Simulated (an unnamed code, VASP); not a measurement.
**Two plane-wave programs on SiC**

```xyz
8
Lattice="2.9242 0.0000 0.0000 -1.4621 2.6657 0.0000 0.0000 0.0000 9.6053" Properties=species:S:1:pos:R:3 pbc="T T T"
Si    1.4621    0.8886    9.0081
Si    0.0000    1.7771    4.2055
Si    0.0000    0.0000    6.6074
Si    0.0000    0.0000    1.8048
C     1.4621    0.8886    7.2022
C     0.0000    1.7771    2.3996
C     0.0000    0.0000    4.8070
C     0.0000    0.0000    0.0044
```

Change from the starting cell: normal strain along x -0.0500, normal strain along z -0.0467.

Alike in both runs: task single point; functional PBEsol; k mesh 12 × 12 × 4; occupations gaussian, width 0.05 eV; no spin polarisation.

```csv
,VASP,unnamed code
version,VASP 6.6.1,unnamed code
potentials or method,"VASP PAW PBE potentials, release 64 (Si, C)","scalar-relativistic, plane waves, PAW"
plane-wave cutoff (eV),600,520
valence electrons in the cell,32,32
```

The unnamed code gave:

* gap on the k mesh at the Fermi level (eV): 1.80
* least direct gap on the mesh (eV): 3.01
* pressure (GPa): 27.2
* traceless stress, the component that is largest in VASP (GPa): -19.22
* rms of the force components (eV/Å): 0.397

Q: Estimate VASP's values.

A: gap on the k mesh at the Fermi level (eV): 1.79; least direct gap on the mesh (eV): 3.00; pressure (GPa): 27.5; traceless stress, the component that is largest in VASP (GPa): -19.34; rms of the force components (eV/Å): 0.400.

VASP's potentials were made for PBE, not for PBEsol, and the unnamed code warns of the same on its side. Atom by atom the forces differ by 0.003 eV/Å (rms over components).

Cost of the runs:

- unnamed code: 36 s of wall time on 2 threads of an Arm Neoverse N1, started by `dft run input.yaml --threads 2 --pin off --max-ram 4096MiB --backend cpu --events-out ev --progress --plain --runs-dir out`.

Each run was timed once on a shared host, so it is rough. A time includes anything else that the run computed. The unnamed code was a development build.
